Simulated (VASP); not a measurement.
# KTaO3 (Pm-3m) in VASP: further runs

Runs on KTaO3. Level: PBE+D3(BJ). Tasks: single point.

Program: VASP 6.6.1. These are calculated values, not measurements. Logs are shortened: lines on timing, memory, paths and dates and some standing lists are left out, and cuts for length are marked.

### Step 1. The cell of the first run

The structure is cubic, space group Pm-3m (No. 221). The conventional cell has a = 3.988 Å, b = 3.988 Å, c = 3.988 Å, α = 90.00°, β = 90.00°, γ = 90.00°. K (site symmetry m-3m) has 12 O at 2.82 Å and 8 Ta at 3.45 Å within 3.7 Å. Ta (site symmetry m-3m) has 6 O at 1.99 Å within 2.6 Å. O (site symmetry 4/mmm) has 2 Ta at 1.99 Å within 2.6 Å.

### Step 2. Single point, PBE+D3(BJ)

File INCAR:

```
SYSTEM = KTaO3
PREC = Accurate
ENCUT = 600
EDIFF = 1E-6
ISMEAR = 0
SIGMA = 0.01
LREAL = .FALSE.
LASPH = .TRUE.
NELM = 120
ALGO = Normal
ISIF = 2
LWAVE = .FALSE.
LCHARG = .FALSE.
GGA = PE
IVDW = 12
NBANDS = 27
GGA_COMPAT = .FALSE.
```

File KPOINTS:

```
regular mesh
0
G
  5 5 5
  0 0 0
```

File POSCAR:

```
KTaO3
1.0
    3.9883000000      0.0000000000      0.0000000000
    0.0000000000      3.9883000000      0.0000000000
    0.0000000000      0.0000000000      3.9883000000
K Ta O
1 1 3
Direct
    0.5000000000      0.5000000000      0.5000000000
    0.0000000000      0.0000000000      0.0000000000
    0.5000000000      0.0000000000      0.0000000000
    0.0000000000      0.5000000000      0.0000000000
    0.0000000000      0.0000000000      0.5000000000
```

Potentials or basis: VASP PAW PBE potentials, release 64 (K_sv, Ta_pv, O).

On the command line:

```
> cat potpaw_PBE.64/K_sv/POTCAR potpaw_PBE.64/Ta_pv/POTCAR potpaw_PBE.64/O/POTCAR > POTCAR
> mpirun -np 1 vasp_std > vasp.out
```

OUTCAR:

```text
SYSTEM = KTaO3
   PREC = Accurate
   ENCUT = 600
   EDIFF = 1E-6
   ISMEAR = 0
   LREAL = .FALSE.
   LASPH = .TRUE.
   NELM = 120
   ISIF = 2
   GGA = PE
   IVDW = 12
 IVDW          = 12

 ion  position               nearest neighbor table
   1  0.500  0.500  0.500-   3 2.82   4 2.82   5 2.82   3 2.82   4 2.82   3 2.82   5 2.82   3 2.82
                             4 2.82   5 2.82   4 2.82   5 2.82   2 3.45   2 3.45   2 3.45   2 3.45
   2  0.000  0.000  0.000-   3 1.99   4 1.99   5 1.99   5 1.99   4 1.99   3 1.99   1 3.45   1 3.45
                             1 3.45   1 3.45   1 3.45   1 3.45   1 3.45   1 3.45
   3  0.500  0.000  0.000-   2 1.99   2 1.99   1 2.82   1 2.82   1 2.82   1 2.82
   4  0.000  0.500  0.000-   2 1.99   2 1.99   1 2.82   1 2.82   1 2.82   1 2.82
   5  0.000  0.000  0.500-   2 1.99   2 1.99   1 2.82   1 2.82   1 2.82   1 2.82

  LATTYP: Found a simple cubic cell.
 ALAT       =     3.9883000000

  Lattice vectors:

 A1 = (   3.9883000000,   0.0000000000,   0.0000000000)
 A2 = (   0.0000000000,   3.9883000000,   0.0000000000)
 A3 = (   0.0000000000,   0.0000000000,   3.9883000000)

Analysis of symmetry for initial positions (statically):
=====================================================================
 Subroutine PRICEL returns:
 Original cell was already a primitive cell.

 Routine SETGRP: Setting up the symmetry group for a
 simple cubic supercell.

 Subroutine GETGRP returns: Found 48 space group operations
 (whereof 48 operations were pure point group operations)
 out of a pool of 48 trial point group operations.

The static configuration has the point symmetry O_h .

Analysis of symmetry for dynamics (positions and initial velocities):
=====================================================================
 Subroutine PRICEL returns:
 Original cell was already a primitive cell.

 Routine SETGRP: Setting up the symmetry group for a
 simple cubic supercell.

 Subroutine GETGRP returns: Found 48 space group operations
 (whereof 48 operations were pure point group operations)
 out of a pool of 48 trial point group operations.

The dynamic configuration has the point symmetry O_h .

 Subroutine INISYM returns: Found 48 space group operations
 (whereof 48 operations are pure point group operations),
 and found     1 'primitive' translations

----------------------------------------------------------------------------------------

                                     Primitive cell

  volume of cell :      63.4400

  direct lattice vectors                    reciprocal lattice vectors
     3.988300000  0.000000000  0.000000000     0.250733395  0.000000000  0.000000000
     0.000000000  3.988300000  0.000000000     0.000000000  0.250733395  0.000000000
     0.000000000  0.000000000  3.988300000     0.000000000  0.000000000  0.250733395

  length of vectors
     3.988300000  3.988300000  3.988300000     0.250733395  0.250733395  0.250733395

  position of ions in fractional coordinates (direct lattice)
     0.500000000  0.500000000  0.500000000
     0.000000000  0.000000000  0.000000000
     0.500000000  0.000000000  0.000000000
     0.000000000  0.500000000  0.000000000
     0.000000000  0.000000000  0.500000000

  ion indices of the primitive-cell ions
   primitive index   ion index
                 1           1
                 2           2
                 3           3
                 4           4
                 5           5

----------------------------------------------------------------------------------------

 KPOINTS: regular mesh

Automatic generation of k-mesh.
 Grid dimensions read from file:
 generate k-points for:    5    5    5

 Generating k-lattice:

  Cartesian coordinates                     Fractional coordinates (reciprocal lattice)
     0.050146679  0.000000000  0.000000000     0.200000000  0.000000000  0.000000000
     0.000000000  0.050146679  0.000000000     0.000000000  0.200000000  0.000000000
     0.000000000  0.000000000  0.050146679     0.000000000  0.000000000  0.200000000

  Length of vectors
     0.050146679  0.050146679  0.050146679

  Shift w.r.t. Gamma in fractional coordinates (k-lattice)
     0.000000000  0.000000000  0.000000000

 Subroutine IBZKPT returns following result:
 ===========================================

 Found     10 irreducible k-points:

 Following reciprocal coordinates:
            Coordinates               Weight
  0.000000  0.000000  0.000000      1.000000
  0.200000  0.000000  0.000000      6.000000
  0.400000  0.000000  0.000000      6.000000
  0.200000  0.200000  0.000000     12.000000
  0.400000  0.200000  0.000000     24.000000
  0.400000  0.400000  0.000000     12.000000
  0.200000  0.200000  0.200000      8.000000
  0.400000  0.200000  0.200000     24.000000
  0.400000  0.400000  0.200000     24.000000
  0.400000  0.400000  0.400000      8.000000
   k-points           NKPTS =     10   k-points in BZ     NKDIM =     10   number of bands    NBANDS=     27
   number of dos      NEDOS =    301   number of ions     NIONS =      5
   total plane-waves  NPLWV =  32768
   dimension x,y,z NGX =    32 NGY =   32 NGZ =   32
   dimension x,y,z NGXF=    64 NGYF=   64 NGZF=   64
   ions per type =               1   1   3
   NGX,Y,Z   is equivalent  to a cutoff of  13.34, 13.34, 13.34 a.u.
   NGXF,Y,Z  is equivalent  to a cutoff of  26.68, 26.68, 26.68 a.u.
 SYSTEM =  KTaO3
   PREC   = accura    normal or accurate (medium, high low for compatibility)
   ISTART =      0    job   : 0-new  1-cont  2-samecut
   ICHARG =      2    charge: 1-file 2-atom 10-const
   ISPIN  =      1    spin polarized calculation?
   LNONCOLLINEAR =      F non collinear calculations
   LSORBIT =      F    spin-orbit coupling
   LASPH  =      T    aspherical Exc in radial PAW
   ENCUT  =  600.0 eV  44.10 Ry    6.64 a.u.   7.97  7.97  7.97*2*pi/ulx,y,z
   NELM   =    120;   NELMIN=  2; NELMDL= -5     # of ELM steps
   EDIFF  = 0.1E-05   stopping-criterion for ELM
   LREAL  =      F    real-space projection
   EDIFFG = 0.1E-04   stopping-criterion for IOM
   NSW    =      0    number of steps for IOM
   IBRION =     -1    ionic relax: 0-MD 1-quasi-New 2-CG
   NFREE  =      0    steps in history (QN), initial steepest desc. (CG)
   ISIF   =      2    stress and relaxation
   ISYM   =      2    0-nonsym 1-usesym 2-fastsym
   POTIM  = 0.5000    time-step for ionic-motion
   TEBEG  =    0.0;   TEEND  =   0.0 temperature during run
   PSTRESS=    0.0 pullay stress
   NELECT =      38.0000    total number of electrons
   NUPDOWN=      -1.0000    fix difference up-down
   EMIN   =  10.00;   EMAX   =-10.00  energy-range for DOS
   EFERMI =   0.00;   METHOD = LEGACY
   ISMEAR =     0;   SIGMA  =   0.01  broadening in eV -4-tet -1-fermi 0-gaus
   EFERMI_NEDOS =   21; number of points for ismear=-14 and -15
   IALGO  =     38    algorithm
   IMIX   =      4    mixing-type and parameters
     AMIX     =   0.40;   BMIX     =  1.00
     AMIX_MAG =   1.60;   BMIX_MAG =  1.00
  volume/ion in A,a.u.               =      12.69        85.62
  Fermi-wavevector in a.u.,A,eV,Ry     =   1.380008  2.607837 25.911228  1.904422
  Thomas-Fermi vector in A             =   2.504925
   LORBIT       =      0    0 simple, 1 ext, 2 COOP (PROOUT), +10 PAW based schemes
   GGA     = PE    functional components
   LHFCALC =     F    Hartree Fock is set to
   AEXX    =    0.0000 exact exchange contribution
   IVDW    =    12    specifies the selected vdW correction
   LEPSILON=     F    determine dielectric tensor
   LRPA    =     F    only Hartree local field effects (RPA)
 non-spin polarized calculation
 Gauss-broadening in eV      SIGMA  =   0.01
  energy-cutoff  :      600.00
  volume of cell :       63.44
 maximum number of plane-waves:      2139
 NGX is ok and might be reduce to    32

 number of electron      37.9999990 magnetization

 Free energy of the ion-electron system (eV)
  ---------------------------------------------------
  ext. energy  EPLUGINS =         0.00000000
  ---------------------------------------------------
  free energy    TOTEN  =       -41.03329101 eV

  energy without entropy =      -41.03329101  energy(sigma->0) =      -41.03329101

 E-fermi :   1.7737     XC(G=0): -10.8737

 val. band max:        1.6899003507   @ k =   0.4000   0.4000   0.4000
 cond. band min:       3.9747228389   @ k =   0.0000   0.0000   0.0000
 fundamental gap:      2.2848224882
 Fermi energy:         1.7736972792

 k-point     1 :       0.0000    0.0000    0.0000
  band No.  band energies     occupation
      1     -32.3275      2.00000
      2     -32.3275      2.00000
      3     -32.3275      2.00000
      4     -25.5202      2.00000
      5     -15.7501      2.00000
      6     -15.0433      2.00000
[... 19 lines left out ...]
     26       9.8660      0.00000
     27       9.8660      0.00000

 k-point     2 :       0.2000    0.0000    0.0000
  band No.  band energies     occupation
      1     -32.3591      2.00000
      2     -32.3263      2.00000
      3     -32.3263      2.00000
      4     -25.5106      2.00000
      5     -15.6653      2.00000
      6     -15.0354      2.00000
[... 19 lines left out ...]
     26      10.3391      0.00000
     27      10.5121      0.00000

 k-point     3 :       0.4000    0.0000    0.0000
  band No.  band energies     occupation
      1     -32.4095      2.00000
      2     -32.3243      2.00000
      3     -32.3243      2.00000
      4     -25.4950      2.00000
      5     -15.6426      2.00000
      6     -15.0226      2.00000
[... 174 lines left out ...]
      1     -32.4042      2.00000
      2     -32.4040      2.00000
      3     -32.3523      2.00000
      4     -25.4757      2.00000
      5     -14.9505      2.00000
      6     -14.2997      2.00000
[... 19 lines left out ...]
     26      12.1541      0.00000
     27      12.6442      0.00000

 k-point    10 :       0.4000    0.4000    0.4000
  band No.  band energies     occupation
      1     -32.4020      2.00000
      2     -32.4018      2.00000
      3     -32.4018      2.00000
      4     -25.4671      2.00000
      5     -14.3301      2.00000
      6     -14.2185      2.00000
[... 19 lines left out ...]
     26      13.1187      0.00000
     27      13.6026      0.00000

------------------------ aborting loop because EDIFF is reached ----------------------------------------

 Edisp (eV)   -1.18069

 E8    (eV) :    -0.5261

  FORCE on cell =-STRESS in cart. coord.  units (eV):
  Direction    XX          YY          ZZ          XY          YZ          ZX
  --------------------------------------------------------------------------------------
  -------------------------------------------------------------------------------------
  Total       1.11921     1.11921     1.11921     0.00000     0.00000     0.00000
  in kB      28.26562    28.26562    28.26562     0.00000     0.00000     0.00000
  external pressure =       28.27 kB  Pullay stress =        0.00 kB

 VOLUME and BASIS-vectors are now :
 -----------------------------------------------------------------------------
  energy-cutoff  :      600.00
  volume of cell :       63.44
      direct lattice vectors                 reciprocal lattice vectors
     3.988300000  0.000000000  0.000000000     0.250733395  0.000000000  0.000000000
     0.000000000  3.988300000  0.000000000     0.000000000  0.250733395  0.000000000
     0.000000000  0.000000000  3.988300000     0.000000000  0.000000000  0.250733395

 POSITION                                       TOTAL-FORCE (eV/Angst)
 -----------------------------------------------------------------------------------
      1.99415      1.99415      1.99415         0.000000      0.000000      0.000000
      0.00000      0.00000      0.00000         0.000000      0.000000      0.000000
      1.99415      0.00000      0.00000         0.000000      0.000000      0.000000
      0.00000      1.99415      0.00000         0.000000      0.000000      0.000000
      0.00000      0.00000      1.99415         0.000000      0.000000      0.000000
 -----------------------------------------------------------------------------------
    total drift:                                0.000000      0.000000     -0.000000

  FREE ENERGIE OF THE ION-ELECTRON SYSTEM (eV)
  ---------------------------------------------------
  free  energy   TOTEN  =       -42.2139799384 eV

  energy  without entropy=      -42.2139799384  energy(sigma->0) =      -42.21397994
```

Wall time 22 s (1 thread of Intel Xeon 8481C, shared host); peak memory 0.19 GiB.

What came out:

```
Free energy                : -42.2140 eV
Pressure                   : 2.8 GPa
Band gap on the k mesh     : 2.28 eV (least direct gap 2.79 eV)
Dispersion energy per atom : -0.236 eV
```

Caveat: spin-orbit coupling is left out, which moves the levels of the heavy elements; an odd mesh through Γ misses points on the zone boundary, where band edges can lie. PBE gaps usually lie below the measured ones, often by a third to a half.

(Part 1 of 2 ends here.)
